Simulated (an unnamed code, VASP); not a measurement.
**Fe3Ge in VASP and in the unnamed code**

The input INCAR:

```
SYSTEM = Fe3Ge
PREC = Accurate
ENCUT = 520
EDIFF = 1E-6
ISMEAR = -1
SIGMA = 0.05
LREAL = .FALSE.
LASPH = .TRUE.
NELM = 150
ALGO = Normal
ISIF = 2
LWAVE = .FALSE.
LCHARG = .TRUE.
ISPIN = 2
MAGMOM = 0 3 3 3
LORBIT = 11
LMAXMIX = 4
GGA = PS
LELF = .TRUE.
LVHAR = .TRUE.
NBANDS = 31
```

KPOINTS

```
regular mesh
0
G
  7 7 7
  0 0 0
```

File POSCAR:

```
Fe3Ge
1.0
    3.6605005200      0.0000000000      0.0000000000
    0.0000000000      3.6605005200      0.0000000000
    0.0000000000      0.0000000000      3.6605005200
Ge Fe
1 3
Direct
   -0.0176500000      0.0011910000      0.0089700000
    0.5087000000      0.0087820000      0.5087540000
    0.4966350000      0.5154850000      0.0115320000
    0.0041260000      0.4931650000      0.5008310000
```

input.yaml

```yaml
crystal:
  lattice:
    - [3.66050052, 0.0, 0.0]
    - [0.0, 3.66050052, 0.0]
    - [0.0, 0.0, 3.66050052]
  atoms:
    - { symbol: Ge, position: [-0.01765, 0.001191, 0.00897] }
    - { symbol: Fe, position: [0.5087, 0.008782, 0.508754], spin: 3.0 }
    - { symbol: Fe, position: [0.496635, 0.515485, 0.011532], spin: 3.0 }
    - { symbol: Fe, position: [0.004126, 0.493165, 0.500831], spin: 3.0 }
kpoints:
  mp_grid: { grid: [7, 7, 7] }
scf:
  occupations: { method: fermi_dirac, width: 0.05 }
hamiltonian:
  xc: pbesol
  pseudopotentials: { kind: all_electron, lapw: { basis_error: 0.001 } }
magnetization:
  spin_polarized: true
output:
  forces: true
  stress: true
  eigenvalues: true
  populations: true
```

Change from the starting cell: atoms moved at random, drawn with an rms of 0.05 Å.

Alike in both runs: task single point; functional PBEsol; k mesh 7 × 7 × 7; occupations fermi-dirac, width 0.05 eV; collinear spin.

|  | VASP | unnamed code |
| --- | --- | --- |
| version | VASP 6.6.1 | unnamed code |
| potentials or method | VASP PAW PBE potentials, release 64 (Ge_d, Fe), cutoff 520 eV | all-electron LAPW, scalar-relativistic |

|  | VASP | unnamed code | unnamed code less VASP |
| --- | --- | --- | --- |
| gap on the k mesh at the Fermi level (eV) | none | none | - |
| pressure (GPa) | -11.0 | -11.1 | -0.15 |
| traceless stress, the component that is largest in VASP (GPa) | 0.24 | 0.24 | -0.001 |
| rms of the force components (eV/Å) | 0.264 | 0.264 | +0.0006 |
| net moment per atom (μB) | 1.60 | 1.60 | 0.000 |
| size of the moment on the site where the two differ most (μB) | 2.18 | 2.21 | +0.036 |

VASP's potentials were made for PBE, not for PBEsol. Site moments also hang on the region over which each program counts them. Atom by atom the forces differ by 0.003 eV/Å (rms over components). A gap of «none» marks a metal or a gap that the smearing closes. The unnamed code ran all-electron here, and VASP with PAW potentials.

Run times:

|  | VASP | unnamed code |
| --- | --- | --- |
| wall time | not given | 184 s |
| run on | 1 core | 4 threads |
| processor | Intel Xeon 6975P-C (Granite Rapids) | Arm Neoverse V2 |
| launch command | `mpirun -np 1 vasp_std > vasp.out` | `dft run input.yaml --threads 4 --pin off --max-ram 12288MiB --backend cpu --events-out ev --progress --plain --runs-dir out` |

Each run was timed once on a host shared with other jobs, which can slow it. A time includes anything else that the run computed. The unnamed code was a development build.
